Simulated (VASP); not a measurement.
# SnTe (Fm-3m) in VASP: a series of runs, part 2 of 2

VASP 6.6.1.

## (4) Elastic constants, PBEsol

Input file INCAR:

```
SYSTEM = SnTe
ALGO = Normal ; EDIFF = 1E-8
ENCUT = 600 ; GGA = PS
IBRION = 6 ; ISIF = 3
ISMEAR = 0 ; LASPH = .True.
LCHARG = .False. ; LREAL = .False.
LWAVE = .False. ; NBANDS = 17
NELM = 100 ; NFREE = 2
NSW = 1 ; POTIM = 0.015
PREC = Accurate ; SIGMA = 0.01
```

Input file KPOINTS:

```
k-points
0
Gamma
  6 6 6
  0 0 0
```

Input file POSCAR:

```
SnTe
1.0
    0.0000000000      3.1508500000      3.1508500000
    3.1508500000      0.0000000000      3.1508500000
    3.1508500000      3.1508500000      0.0000000000
Te Sn
1 1
Direct
    0.5000000000      0.5000000000      0.5000000000
    0.0000000000      0.0000000000      0.0000000000
```

Potentials or basis: VASP PAW PBE potentials, release 64 (Te, Sn_d).

Command:

```console
$ cat potpaw_PBE.64/Te/POTCAR potpaw_PBE.64/Sn_d/POTCAR > POTCAR
$ mpirun -np 1 vasp_std > vasp.out
```

OUTCAR:

```text
SYSTEM = SnTe
   EDIFF = 1E-8
   ENCUT = 600
   GGA = PS
   IBRION = 6
   ISIF = 3
   ISMEAR = 0
   LASPH = .True.
   LREAL = .False.
   NELM = 100
   NFREE = 2
   NSW = 1
   POTIM = 0.015
   PREC = Accurate

 ion  position               nearest neighbor table
   1  0.500  0.500  0.500-   2 3.15   2 3.15   2 3.15   2 3.15   2 3.15   2 3.15
   2  0.000  0.000  0.000-   1 3.15   1 3.15   1 3.15   1 3.15   1 3.15   1 3.15

  LATTYP: Found a face centered cubic cell.
 ALAT       =     6.3017000000

  Lattice vectors:

 A1 = (   0.0000000000,   3.1508500000,   3.1508500000)
 A2 = (   3.1508500000,   0.0000000000,   3.1508500000)
 A3 = (   3.1508500000,   3.1508500000,   0.0000000000)

Analysis of symmetry for initial positions (statically):
=====================================================================
 Subroutine PRICEL returns:
 Original cell was already a primitive cell.

 Routine SETGRP: Setting up the symmetry group for a
 face centered cubic supercell.

 Subroutine GETGRP returns: Found 48 space group operations
 (whereof 48 operations were pure point group operations)
 out of a pool of 48 trial point group operations.

The static configuration has the point symmetry O_h .
[... 839 lines left out ...]
  -------------------------------------------------------------------------------------
  Total       -0.1295139     -0.1317091     -0.1317091      0.0000000     -0.0000000     -0.0000000
  in kB       -3.3167578     -3.3729751     -3.3729751      0.0000000     -0.0000000     -0.0000000
  external PRESSURE =      -3.3542360 kB  Pullay stress =       0.0000000 kB
[... 17 lines left out ...]
  FREE ENERGIE OF THE ION-ELECTRON SYSTEM (eV)
  ---------------------------------------------------
  free  energy   TOTEN  =        -8.3408905178 eV

  energy  without entropy=       -8.3408905178  energy(sigma->0) =       -8.34089052

 INTERNAL STRAIN TENSORS FROM STRAINED CELLS
 ============================================

 INTERNAL STRAIN TENSOR FOR ION    1 for displacements in x,y,z  (eV/Angst):
          X           Y           Z          XY          YZ          ZX
  --------------------------------------------------------------------------------
  x    -0.00000     0.00000    -0.00000     0.00000    -0.00000     0.00000
  y    -0.00000     0.00000    -0.00000     0.00000     0.00000     0.00000
  z     0.00000    -0.00000     0.00000     0.00000    -0.00000    -0.00000

 INTERNAL STRAIN TENSORS FROM DISPLACED ATOMS
 ============================================

 INTERNAL STRAIN TENSOR FOR ION    1 for displacements in x,y,z  (eV/Angst):
          X           Y           Z          XY          YZ          ZX
  --------------------------------------------------------------------------------
  x     0.00000     0.00000     0.00000     0.00000     0.00000     0.00000
  y     0.00000     0.00000     0.00000     0.00000     0.00000     0.00000
  z     0.00000     0.00000     0.00000     0.00000     0.00000     0.00000

 INTERNAL STRAIN TENSOR FOR ION    2 for displacements in x,y,z  (eV/Angst):
          X           Y           Z          XY          YZ          ZX
  --------------------------------------------------------------------------------
  x     0.00000     0.00000     0.00000     0.00000     0.00000     0.00000
  y     0.00000     0.00000     0.00000     0.00000     0.00000     0.00000
  z     0.00000     0.00000     0.00000     0.00000     0.00000     0.00000

 Eigenvectors and eigenvalues of the dynamical matrix
 ----------------------------------------------------

   1 f  =    0.001374 THz     0.008632 2PiTHz    0.045828 cm-1     0.005682 meV
             X         Y         Z           dx          dy          dz
      3.150850  3.150850  3.150850     0.000000   -0.719156    0.000000
      0.000000  0.000000  0.000000     0.000000   -0.694849    0.000000
[... 21 lines left out ...]
   6 f/i=    1.595059 THz    10.022052 2PiTHz   53.205447 cm-1     6.596632 meV
             X         Y         Z           dx          dy          dz
      3.150850  3.150850  3.150850    -0.694849    0.000000    0.000000
      0.000000  0.000000  0.000000     0.719156    0.000000    0.000000

--------------------------------------------------------------------------------------------------------

 ELASTIC MODULI CONTR FROM IONIC RELAXATION (kBar)
 Direction    XX          YY          ZZ          XY          YZ          ZX
 --------------------------------------------------------------------------------
 XX           0.0000      0.0000      0.0000      0.0000      0.0000      0.0000
 YY           0.0000      0.0000      0.0000      0.0000      0.0000      0.0000
 ZZ           0.0000      0.0000      0.0000      0.0000      0.0000      0.0000
 XY           0.0000      0.0000      0.0000      0.0000      0.0000      0.0000
 YZ           0.0000      0.0000      0.0000      0.0000      0.0000      0.0000
 ZX           0.0000      0.0000      0.0000      0.0000      0.0000      0.0000
 --------------------------------------------------------------------------------

 TOTAL ELASTIC MODULI (kBar)
 Direction    XX          YY          ZZ          XY          YZ          ZX
 --------------------------------------------------------------------------------
 XX        1251.8158     92.9889     92.9889      0.0000     -0.0000      0.0000
 YY          92.9889   1251.8158     92.9889      0.0000      0.0000      0.0000
 ZZ          92.9889     92.9889   1251.8158     -0.0000      0.0000     -0.0000
 XY           0.0000      0.0000     -0.0000    130.6839      0.0000      0.0000
 YZ          -0.0000      0.0000      0.0000      0.0000    130.6839      0.0000
 ZX           0.0000      0.0000     -0.0000      0.0000      0.0000    130.6839
 --------------------------------------------------------------------------------
```

OSZICAR:

```text
N       E                     dE             d eps       ncg     rms          rms(c)
DAV:   1     0.133975895636E+03    0.13398E+03   -0.10495E+04   545   0.149E+03
DAV:   2     0.402392989072E+01   -0.12995E+03   -0.12633E+03   570   0.358E+02
DAV:   3    -0.804339075492E+01   -0.12067E+02   -0.11999E+02   685   0.923E+01
[... 202 lines left out ...]
DAV:   4    -0.834088960467E+01   -0.28601E-05   -0.47243E-05  1557   0.657E-02    0.259E-02
DAV:   5    -0.834089052968E+01   -0.92501E-06   -0.24466E-06  1229   0.105E-02    0.397E-03
DAV:   6    -0.834089053722E+01   -0.75452E-08   -0.11613E-07  1293   0.239E-03    0.196E-03
DAV:   7    -0.834089051985E+01    0.17374E-07   -0.17996E-08   991   0.114E-03    0.662E-04
DAV:   8    -0.834089051781E+01    0.20373E-08   -0.26503E-09   627   0.485E-04
  17 F= -.83408905E+01 E0= -.83408905E+01  d E =-.136546E-16
```

stdout:

```text
POSCAR found type information on POSCAR TeSn
 POSCAR found :  2 types and       2 ions
 scaLAPACK will be used
 -----------------------------------------------------------------------------
|                                                                             |
|                                                                             |
|     You enforced a specific xc type in the INCAR file but a different       |
|     I HOPE YOU KNOW WHAT YOU ARE DOING!                                     |
|                                                                             |
[... 33 lines left out ...]
 Finite differences progress:
 bond charge predicted
 Finite differences progress:
 bond charge predicted
 Finite differences progress:
 bond charge predicted
 Finite differences progress:
 bond charge predicted
 Finite differences progress:
 bond charge predicted
 Finite differences progress:
```

Run time: 7.4 min. Hardware: 1 thread of Intel Xeon Platinum 8488C (Sapphire Rapids), shared host; peak memory 0.33 GiB.

Results:

* Elastic constants C11, C12, C44: 125, 9, 13 GPa
* Voigt bulk modulus: 48 GPa
* Highest phonon frequency at Γ, LO-TO splitting left out: 0 cm⁻¹
* Most unstable mode: 53i cm⁻¹

Phonon frequencies in cm⁻¹ (negative: imaginary):
```tsv
q point	frequencies
(0.000, 0.000, 0.000)	-53 -53 -53 0 0 0
```

Elastic tensor in Voigt notation (GPa, in the Cartesian axes of the cell as first typed):
```
125   9   9   0   0   0
  9 125   9   0   0   0
  9   9 125   0   0   0
  0   0   0  13   0   0
  0   0   0   0  13   0
  0   0   0   0   0  13
```

Clamped-ion elastic tensor (GPa):
```
125   9   9   0   0   0
  9 125   9   0   0   0
  9   9 125   0   0   0
  0   0   0  13   0   0
  0   0   0   0  13   0
  0   0   0   0   0  13
```

On the elastic constants: the cell is under a tension of 0.34 GPa (a pressure of −0.34 GPa), the mean of the first three numbers on OUTCAR's first "in kB" line. That line isn't among those quoted here. With IBRION = 6, VASP's tables follow a convention in which the nine constants of the upper-left block (C11, C12, …, C33) lack the cell's pressure, while stability, moduli and sound speeds follow from the slopes of stress against strain, which include it. So 0.34 GPa was taken from those nine, and the others, such as C44, are unchanged. The table in the OUTCAR excerpt is as VASP printed it.

Caveat: some modes are imaginary; the PAW data sets were made with another functional, which shifts forces and pressure a little; spin-orbit coupling is left out, which moves the levels of the heavy elements.
